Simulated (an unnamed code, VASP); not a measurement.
**GaP: VASP beside the unnamed code**

File INCAR:

```
SYSTEM = GaP
PREC     = Accurate       ! precision mode
ENCUT    = 400            ! plane-wave cutoff, eV
EDIFF    = 1E-6           ! SCF threshold, eV
ISMEAR   = 0              ! smearing method
SIGMA    = 0.05           ! smearing width, eV
LREAL    = .FALSE.        ! projectors in reciprocal space
LASPH    = .TRUE.         ! aspherical terms in the spheres
NELM     = 120            ! most SCF steps
ALGO     = Normal         ! electronic algorithm
ISIF     = 2              ! what is computed and relaxed
LWAVE    = .FALSE.        ! write WAVECAR
LCHARG   = .FALSE.        ! write CHGCAR
LDIPOL   = .TRUE.       
IDIPOL   = 3            
DIPOL    = 0.5 0.5 0.359
GGA      = PE             ! functional
IVDW     = 12             ! dispersion correction
NBANDS   = 26             ! bands
GGA_COMPAT= .FALSE.      
NELMDL   = -8
```

Contents of KPOINTS:

```
regular mesh
0
G
  9 9 1
  0 0 0
```

Contents of POSCAR:

```
GaP
1.0
    3.8810979877      0.0000000000      0.0000000000
   -1.9405489939      3.3611294519      0.0000000000
    0.0000000000      0.0000000000     18.2908083458
Ga P
2 2
Direct
    0.3333333333      0.6666666667      0.2676428554
    0.6666666667      0.3333333333      0.4729593237
    0.6666666667      0.3333333333      0.2460252119
    0.3333333333      0.6666666667      0.4513416803
```

Input for the unnamed code:

```yaml
crystal:
  lattice:
    - [3.8810979877, 0.0, 0.0]
    - [-1.9405489939, 3.3611294519, 0.0]
    - [0.0, 0.0, 18.2908083458]
  atoms:
    - { symbol: Ga, position: [0.3333333333, 0.6666666667, 0.2676428554] }
    - { symbol: P, position: [0.6666666667, 0.3333333333, 0.2460252119] }
    - { symbol: Ga, position: [0.6666666667, 0.3333333333, 0.4729593237] }
    - { symbol: P, position: [0.3333333333, 0.6666666667, 0.4513416803] }
basis:
  ecutwfc: 420
kpoints:
  mp_grid: { grid: [9, 9, 1] }
hamiltonian:
  xc: pbe
  dispersion: d3bj
scf:
  occupations: { method: gaussian, width: 0.05 }
output:
  forces: true
  eigenvalues: true
efield:
  axis: 3
  dipole_correction: true
  ramp_width: 0.04
```

Alike in both runs: task single point; functional PBE; dispersion D3(BJ); k mesh 9 × 9 × 1; occupations gaussian, width 0.05 eV; no spin polarisation.

```csv
,VASP,unnamed code
version,VASP 6.6.1,unnamed code
potentials or method,"VASP PAW PBE potentials, release 64 (Ga_d, P), cutoff 400 eV","scalar-relativistic, plane waves, PAW"
valence electrons in the cell,36,36
```

The unnamed code gave:

| Property | Result |
| --- | --- |
| gap on the k mesh at the Fermi level (eV) | 0.88 |
| least direct gap on the mesh (eV) | 1.13 |
| rms of the force components (eV/Å) | 0.075 |

Estimate VASP's values.

gap on the k mesh at the Fermi level (eV): 0.89; least direct gap on the mesh (eV): 1.13; rms of the force components (eV/Å): 0.076.

Time and hardware:

- unnamed code: 6.9 s of wall time on 1 thread of an Arm Neoverse V2, started by `dft run input.yaml --threads 1 --pin off --max-ram 3072MiB --backend cpu --events-out ev --progress --plain --runs-dir out`.

Each time is that of a single run on a host shared with other jobs, which can slow it. A time includes anything else that the run computed. The unnamed code was a development build. These times show the scale of the cost.
